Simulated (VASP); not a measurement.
# YbCr2 (P6/mmm) in VASP: a series of runs

The runs below take YbCr2 through single point, with PBE.

Program: VASP 6.6.1. These are calculated values, not measurements. Logs are shortened: lines on timing, memory, paths and dates and some standing lists are left out, and cuts for length are marked.

### 1 The cell of the first run

It takes space group P6/mmm (No. 191, hexagonal). Conventional cell: a = 3.667 Å, b = 3.667 Å, c = 4.798 Å, α = 90.00°, β = 90.00°, γ = 120.00°. Yb (site symmetry 6/mmm) has 12 Cr at 3.20 Å and 6 Yb at 3.67 Å within 4.2 Å. Cr (site symmetry -6m2) has 3 Cr at 2.12 Å within 2.8 Å.

The cell was built from a structure type or drawn by symmetry, and may not be a known phase.

### 2 Single point, PBE

INCAR reads:

```
  ALGO = Normal
  EDIFF = 1E-6
  ENCUT = 600
  GGA = PE
  GGA_COMPAT = False
  ISIF = 2
  ISMEAR = 0
  LASPH = True
  LCHARG = False
  LMAXMIX = 6
  LREAL = False
  LWAVE = False
  NBANDS = 33
  NELM = 200
  PREC = Accurate
  SIGMA = 0.1
```

KPOINTS reads:

```
k-points
0
Gamma
  12 12 10
```

POSCAR reads:

```
YbCr2
1.0
    3.6668697539      0.0000000000      0.0000000000
   -1.8334348770      3.1756023593      0.0000000000
    0.0000000000      0.0000000000      4.7978093940
Yb Cr
1 2
Direct
    0.0000000000      0.0000000000      0.0000000000
    0.6666666667      0.3333333333      0.5000000000
    0.3333333333      0.6666666667      0.5000000000
```

Potentials or basis: VASP PAW PBE potentials, release 64 (Yb, Cr_sv).

Run with:

```
cat potpaw_PBE.64/Yb/POTCAR potpaw_PBE.64/Cr_sv/POTCAR > POTCAR
mpirun -np 1 vasp_std > vasp.out
```

OUTCAR:

```text
EDIFF = 1E-6
   ENCUT = 600
   GGA = PE
   ISIF = 2
   ISMEAR = 0
   LASPH = True
   LREAL = False
   NELM = 200
   PREC = Accurate

 ion  position               nearest neighbor table
   1  0.000  0.000  0.000-   2 3.20   3 3.20   2 3.20   3 3.20   2 3.20   2 3.20   3 3.20   3 3.20
                             2 3.20   2 3.20   3 3.20   3 3.20
   2  0.667  0.333  0.500-   3 2.12   3 2.12   3 2.12   1 3.20   1 3.20   1 3.20   1 3.20   1 3.20
                             1 3.20
   3  0.333  0.667  0.500-   2 2.12   2 2.12   2 2.12   1 3.20   1 3.20   1 3.20   1 3.20   1 3.20
                             1 3.20

  LATTYP: Found a hexagonal cell.
 ALAT       =     3.6668697539
 C/A-ratio  =     1.3084210010

  Lattice vectors:

 A1 = (   3.6668697539,   0.0000000000,   0.0000000000)
 A2 = (  -1.8334348770,   3.1756023593,   0.0000000000)
 A3 = (   0.0000000000,   0.0000000000,   4.7978093940)

Analysis of symmetry for initial positions (statically):
=====================================================================
 Subroutine PRICEL returns:
 Original cell was already a primitive cell.

 Routine SETGRP: Setting up the symmetry group for a
 hexagonal supercell.

 Subroutine GETGRP returns: Found 24 space group operations
 (whereof 24 operations were pure point group operations)
 out of a pool of 24 trial point group operations.

The static configuration has the point symmetry D_6h.

Analysis of symmetry for dynamics (positions and initial velocities):
=====================================================================
 Subroutine PRICEL returns:
 Original cell was already a primitive cell.

 Routine SETGRP: Setting up the symmetry group for a
 hexagonal supercell.

 Subroutine GETGRP returns: Found 24 space group operations
 (whereof 24 operations were pure point group operations)
 out of a pool of 24 trial point group operations.

The dynamic configuration has the point symmetry D_6h.

 Subroutine INISYM returns: Found 24 space group operations
 (whereof 24 operations are pure point group operations),
 and found     1 'primitive' translations

----------------------------------------------------------------------------------------

                                     Primitive cell

  volume of cell :      55.8682

  direct lattice vectors                    reciprocal lattice vectors
     3.666869754  0.000000000  0.000000000     0.272712168  0.157450444  0.000000000
    -1.833434877  3.175602359  0.000000000     0.000000000  0.314900887  0.000000000
     0.000000000  0.000000000  4.797809394     0.000000000  0.000000000  0.208428455

  length of vectors
     3.666869754  3.666869754  4.797809394     0.314900887  0.314900887  0.208428455

  position of ions in fractional coordinates (direct lattice)
     0.000000000  0.000000000  0.000000000
     0.666666667  0.333333333  0.500000000
     0.333333333  0.666666667  0.500000000

  ion indices of the primitive-cell ions
   primitive index   ion index
                 1           1
                 2           2
                 3           3

----------------------------------------------------------------------------------------

 KPOINTS: k-points

Automatic generation of k-mesh.
 Grid dimensions read from file:
 generate k-points for:   12   12   10

 Generating k-lattice:

  Cartesian coordinates                     Fractional coordinates (reciprocal lattice)
     0.022726014  0.013120870  0.000000000     0.083333333  0.000000000  0.000000000
     0.000000000  0.026241741  0.000000000     0.000000000  0.083333333  0.000000000
     0.000000000  0.000000000  0.020842846     0.000000000  0.000000000  0.100000000

  Length of vectors
     0.026241741  0.026241741  0.020842846

  Shift w.r.t. Gamma in fractional coordinates (k-lattice)
     0.000000000  0.000000000  0.000000000

 Subroutine IBZKPT returns following result:
 ===========================================

 Found    114 irreducible k-points:

 Following reciprocal coordinates:
            Coordinates               Weight
  0.000000  0.000000  0.000000      1.000000
  0.083333  0.000000  0.000000      6.000000
  0.166667 -0.000000  0.000000      6.000000
  0.250000 -0.000000  0.000000      6.000000
  0.333333 -0.000000  0.000000      6.000000
  0.416667  0.000000  0.000000      6.000000
[... 16 lines left out ...]
  0.250000 -0.000000  0.100000     12.000000
  0.333333 -0.000000  0.100000     12.000000
 [... further k-points ...]
   k-points           NKPTS =    114   k-points in BZ     NKDIM =    114   number of bands    NBANDS=     33
   number of dos      NEDOS =    301   number of ions     NIONS =      3
   total plane-waves  NPLWV =  36000
   dimension x,y,z NGX =    30 NGY =   30 NGZ =   40
   dimension x,y,z NGXF=    60 NGYF=   60 NGZF=   80
   ions per type =               1   2
   NGX,Y,Z   is equivalent  to a cutoff of  13.60, 13.60, 13.86 a.u.
   NGXF,Y,Z  is equivalent  to a cutoff of  27.20, 27.20, 27.72 a.u.
 SYSTEM =  unknown system
   PREC   = accura    normal or accurate (medium, high low for compatibility)
   ISTART =      0    job   : 0-new  1-cont  2-samecut
   ICHARG =      2    charge: 1-file 2-atom 10-const
   ISPIN  =      1    spin polarized calculation?
   LNONCOLLINEAR =      F non collinear calculations
   LSORBIT =      F    spin-orbit coupling
   LASPH  =      T    aspherical Exc in radial PAW
   ENCUT  =  600.0 eV  44.10 Ry    6.64 a.u.   7.32  7.32  9.58*2*pi/ulx,y,z
   NELM   =    200;   NELMIN=  2; NELMDL= -5     # of ELM steps
   EDIFF  = 0.1E-05   stopping-criterion for ELM
   LREAL  =      F    real-space projection
   EDIFFG = 0.1E-04   stopping-criterion for IOM
   NSW    =      0    number of steps for IOM
   IBRION =     -1    ionic relax: 0-MD 1-quasi-New 2-CG
   NFREE  =      0    steps in history (QN), initial steepest desc. (CG)
   ISIF   =      2    stress and relaxation
   ISYM   =      2    0-nonsym 1-usesym 2-fastsym
   POTIM  = 0.5000    time-step for ionic-motion
   TEBEG  =    0.0;   TEEND  =   0.0 temperature during run
   PSTRESS=    0.0 pullay stress
   NELECT =      52.0000    total number of electrons
   NUPDOWN=      -1.0000    fix difference up-down
   EMIN   =  10.00;   EMAX   =-10.00  energy-range for DOS
   EFERMI =   0.00;   METHOD = LEGACY
   ISMEAR =     0;   SIGMA  =   0.10  broadening in eV -4-tet -1-fermi 0-gaus
   EFERMI_NEDOS =   21; number of points for ismear=-14 and -15
   IALGO  =     38    algorithm
   IMIX   =      4    mixing-type and parameters
     AMIX     =   0.40;   BMIX     =  1.00
     AMIX_MAG =   1.60;   BMIX_MAG =  1.00
  volume/ion in A,a.u.               =      18.62       125.67
  Fermi-wavevector in a.u.,A,eV,Ry     =   1.598408  3.020554 34.761652  2.554909
  Thomas-Fermi vector in A             =   2.695863
   LORBIT       =      0    0 simple, 1 ext, 2 COOP (PROOUT), +10 PAW based schemes
   GGA     = PE    functional components
   LHFCALC =     F    Hartree Fock is set to
   AEXX    =    0.0000 exact exchange contribution
   IVDW    =     0    specifies the selected vdW correction
   LEPSILON=     F    determine dielectric tensor
   LRPA    =     F    only Hartree local field effects (RPA)
 non-spin polarized calculation
 Gauss-broadening in eV      SIGMA  =   0.10
  energy-cutoff  :      600.00
  volume of cell :       55.87
 maximum number of plane-waves:      1903
 NGX is ok and might be reduce to    30
   NGX = 15   NGY = 15   NGZ = 19

 number of electron      51.9999971 magnetization

 Free energy of the ion-electron system (eV)
  ---------------------------------------------------
  ext. energy  EPLUGINS =         0.00000000
  ---------------------------------------------------
  free energy    TOTEN  =       -20.71669229 eV

  energy without entropy =      -20.69439405  energy(sigma->0) =      -20.70554317

 E-fermi :   6.1120     XC(G=0): -11.5138

 val. band max:        6.1093658727   @ k =   0.0000   0.0000   0.3000
 cond. band min:       6.1121748157   @ k =   0.5000  -0.0000   0.5000
 fundamental gap:      0.0028089431
 Fermi energy:         6.1120346301

 k-point     1 :       0.0000    0.0000    0.0000
  band No.  band energies     occupation
      1     -65.0077      2.00000
      2     -64.3528      2.00000
      3     -44.9461      2.00000
      4     -36.9115      2.00000
      5     -36.9115      2.00000
      6     -36.1220      2.00000
[... 25 lines left out ...]
     32       8.5176      0.00000
     33       9.9144      0.00000

 k-point     2 :       0.0833    0.0000    0.0000
  band No.  band energies     occupation
      1     -64.9981      2.00000
      2     -64.3631      2.00000
      3     -44.9452      2.00000
      4     -36.9214      2.00000
      5     -36.8942      2.00000
      6     -36.1153      2.00000
[... 25 lines left out ...]
     32       8.6599      0.00000
     33       9.9825      0.00000

 k-point     3 :       0.1667   -0.0000    0.0000
  band No.  band energies     occupation
      1     -64.9703      2.00000
      2     -64.3929      2.00000
      3     -44.9430      2.00000
      4     -36.9475      2.00000
      5     -36.8437      2.00000
      6     -36.0962      2.00000
[... 25 lines left out ...]
     32       9.0232      0.00000
     33      10.0438      0.00000

 k-point     4 :       0.2500   -0.0000    0.0000
  band No.  band energies     occupation
      1     -64.9269      2.00000
      2     -64.4390      2.00000
      3     -44.9399      2.00000
      4     -36.9816      2.00000
      5     -36.7682      2.00000
      6     -36.0663      2.00000
[... 673 lines left out ...]
     32       9.3453      0.00000
     33      10.0423      0.00000

 k-point    23 :       0.2500   -0.0000    0.1000
  band No.  band energies     occupation
      1     -64.9269      2.00000
      2     -64.4390      2.00000
      3     -44.9399      2.00000
      4     -36.9817      2.00000
      5     -36.7683      2.00000
      6     -36.0663      2.00000
[... 25 lines left out ...]
     32       9.6944      0.00000
     33      10.1840      0.00000

 k-point    24 :       0.3333   -0.0000    0.1000
  band No.  band energies     occupation
      1     -64.8733      2.00000
      2     -64.4954      2.00000
      3     -44.9368      2.00000
      4     -37.0142      2.00000
      5     -36.6816      2.00000
      6     -36.0296      2.00000
[... 25 lines left out ...]
     32       9.8059      0.00000
     33      10.4623      0.00000

 [... further k-points ...]

------------------------ aborting loop because EDIFF is reached ----------------------------------------

  FORCE on cell =-STRESS in cart. coord.  units (eV):
  Direction    XX          YY          ZZ          XY          YZ          ZX
  --------------------------------------------------------------------------------------
  -------------------------------------------------------------------------------------
  Total       -0.3970278     -0.3970278     -0.3635864      0.0000000      0.0000000     -0.0000000
  in kB      -11.3858894    -11.3858894    -10.4268608      0.0000000      0.0000000     -0.0000000
  external PRESSURE =     -11.0662132 kB  Pullay stress =       0.0000000 kB

 VOLUME and BASIS-vectors are now :
 -----------------------------------------------------------------------------
  energy-cutoff  :      600.00
  volume of cell :       55.87
      direct lattice vectors                 reciprocal lattice vectors
     3.666869754  0.000000000  0.000000000     0.272712168  0.157450444  0.000000000
    -1.833434877  3.175602359  0.000000000     0.000000000  0.314900887  0.000000000
     0.000000000  0.000000000  4.797809394     0.000000000  0.000000000  0.208428455

 POSITION                                       TOTAL-FORCE (eV/Angst)
 -----------------------------------------------------------------------------------
      0.00000      0.00000      0.00000         0.000000      0.000000      0.000000
      1.83343      1.05853      2.39890        -0.000000     -0.000000     -0.000000
     -0.00000      2.11707      2.39890         0.000000      0.000000      0.000000
 -----------------------------------------------------------------------------------
    total drift:                                0.000000     -0.000000     -0.000000

  FREE ENERGIE OF THE ION-ELECTRON SYSTEM (eV)
  ---------------------------------------------------
  free  energy   TOTEN  =       -20.7166922893 eV

  energy  without entropy=      -20.6943940475  energy(sigma->0) =      -20.70554317
```

It took 21 min on 1 thread of Intel Xeon Platinum 8375C at 2.90GHz (Ice Lake), shared host; peak memory 0.4 GiB.

What came out:

```
Free energy            : -20.7167 eV
Pressure               : -1.1 GPa
Band gap on the k mesh : zero (bands 26 and 27 overlap by 0.78 eV)
```

Stress tensor (GPa, compression positive):
```
-1.14  0.00  0.00
 0.00 -1.14  0.00
 0.00  0.00 -1.04
```

Levels at points of the mesh, in eV from the Fermi level:
```
           k point  band 22  band 23  band 24  band 25  band 26  band 27  band 28  band 29  band 30  band 31
(0.00, 0.00, 0.00)    -0.08    -0.08     0.02     0.02     0.07     0.07     1.53     1.63     1.63     2.07
(0.50, 0.00, 0.00)    -0.26    -0.24    -0.23    -0.22    -0.22    -0.17     0.21     2.75     2.98     3.42
(0.00, 0.00, 0.50)    -0.30    -0.26    -0.26    -0.18    -0.11     0.15     0.15     2.04     2.04     2.20
(0.50, 0.00, 0.50)    -0.26    -0.24    -0.23    -0.14     0.00     0.50     1.26     1.28     2.69     3.00
```

Caveat: spin-orbit coupling is left out, which moves the levels of the heavy elements; the run has no spin polarisation.

### 3 Single point, PBE, collinear spin, ferromagnetic start

This run uses another cell than the first one, of 17.51 Å³/atom.

INCAR reads:

```
PREC = Accurate
ENCUT = 600
EDIFF = 1E-6
ISMEAR = 0
SIGMA = 0.1
LREAL = False
LASPH = True
NELM = 200
ALGO = Normal
ISIF = 2
LWAVE = False
LCHARG = False
ISPIN = 2
MAGMOM = 0 3 3
LORBIT = 11
LMAXMIX = 6
GGA = PE
NBANDS = 37
GGA_COMPAT = False
```

KPOINTS reads:

```
regular mesh
0
Gamma
  6 6 4
```

POSCAR reads:

```
YbCr2
1.0
    3.6508510400      0.0000000000      0.0000000000
   -1.8254255200      3.1617297500      0.0000000000
    0.0000000000      0.0000000000      4.5504627100
Yb Cr
1 2
Direct
    0.0000000000      0.0000000000      0.0000000000
    0.6666666700      0.3333333300      0.5000000000
    0.3333333300      0.6666666700      0.5000000000
```

Potentials or basis: VASP PAW PBE potentials, release 64 (Yb, Cr_sv).

Run with:

```
cat potpaw_PBE.64/Yb/POTCAR potpaw_PBE.64/Cr_sv/POTCAR > POTCAR
mpirun -np 1 vasp_std > vasp.out
```

OUTCAR:

```text
PREC = Accurate
   ENCUT = 600
   EDIFF = 1E-6
   ISMEAR = 0
   LREAL = False
   LASPH = True
   NELM = 200
   ISIF = 2
   ISPIN = 2
   LORBIT = 11
   GGA = PE

 ion  position               nearest neighbor table
   1  0.000  0.000  0.000-   2 3.10   3 3.10   2 3.10   3 3.10   2 3.10   2 3.10   3 3.10   3 3.10
                             2 3.10   2 3.10   3 3.10   3 3.10
   2  0.667  0.333  0.500-   3 2.11   3 2.11   3 2.11   1 3.10   1 3.10   1 3.10   1 3.10   1 3.10
                             1 3.10
   3  0.333  0.667  0.500-   2 2.11   2 2.11   2 2.11   1 3.10   1 3.10   1 3.10   1 3.10   1 3.10
                             1 3.10

  LATTYP: Found a hexagonal cell.
 ALAT       =     3.6508510400
 C/A-ratio  =     1.2464114970

  Lattice vectors:

 A1 = (   3.6508510400,   0.0000000000,   0.0000000000)
 A2 = (  -1.8254255200,   3.1617297500,   0.0000000000)
 A3 = (   0.0000000000,   0.0000000000,   4.5504627100)
[... 1880 lines left out ...]
     37      16.5913      0.00000

------------------------ aborting loop because EDIFF is reached ----------------------------------------

  FORCE on cell =-STRESS in cart. coord.  units (eV):
  Direction    XX          YY          ZZ          XY          YZ          ZX
  --------------------------------------------------------------------------------------
  -------------------------------------------------------------------------------------
  Total        0.9806900      0.9806901      1.6670422      0.0000000     -0.0000000      0.0000000
  in kB       29.9135483     29.9135484     50.8490400      0.0000000     -0.0000000      0.0000000
  external PRESSURE =      36.8920456 kB  Pullay stress =       0.0000000 kB

 VOLUME and BASIS-vectors are now :
 -----------------------------------------------------------------------------
  energy-cutoff  :      600.00
  volume of cell :       52.53
      direct lattice vectors                 reciprocal lattice vectors
     3.650851040  0.000000000  0.000000000     0.273908738  0.158141283  0.000000000
    -1.825425520  3.161729750  0.000000000     0.000000000  0.316282567  0.000000000
     0.000000000  0.000000000  4.550462710     0.000000000  0.000000000  0.219757872

 POSITION                                       TOTAL-FORCE (eV/Angst)
 -----------------------------------------------------------------------------------
      0.00000      0.00000      0.00000         0.000000      0.000000      0.000000
      1.82543      1.05391      2.27523         0.000000     -0.000000     -0.000000
     -0.00000      2.10782      2.27523        -0.000000      0.000000      0.000000
 -----------------------------------------------------------------------------------
    total drift:                               -0.000000      0.000000      0.000000

  FREE ENERGIE OF THE ION-ELECTRON SYSTEM (eV)
  ---------------------------------------------------
  free  energy   TOTEN  =       -20.6336794740 eV

  energy  without entropy=      -20.6098936402  energy(sigma->0) =      -20.62178656

 total charge

# of ion       s       p       d       f       tot
--------------------------------------------------
    1        2.194   6.076   0.478  13.419  22.168
    2        2.218   5.958   3.854   0.000  12.030
    3        2.218   5.958   3.854   0.000  12.030
--------------------------------------------------
tot          6.630  17.993   8.187  13.419  46.228

 magnetization (x)

# of ion       s       p       d       f       tot
--------------------------------------------------
    1       -0.000   0.000  -0.000  -0.028  -0.028
    2       -0.000   0.000  -0.000   0.000  -0.000
    3       -0.000   0.000  -0.000   0.000  -0.000
--------------------------------------------------
tot         -0.000   0.000  -0.001  -0.028  -0.029
```

Run time: 12 min. Hardware: 1 thread of Intel Xeon Platinum 8259CL at 2.50GHz (Skylake/Cascade Lake), shared host; peak memory 0.27 GiB.

Results:

```yaml
Free_energy: -20.6337 eV
Pressure: 3.7 GPa
Band_gap_on_the_k_mesh: zero (filled and empty bands overlap)
Net_moment: -0.03 μB per cell
Site_moments: Yb -0.03; Cr -0.00 μB
Valence_electrons_inside_the_program's_atomic_spheres: Yb 22.17; Cr 12.03
```

Caveat: the cell stands under pressure; spin-orbit coupling is left out, which moves the levels of the heavy elements.
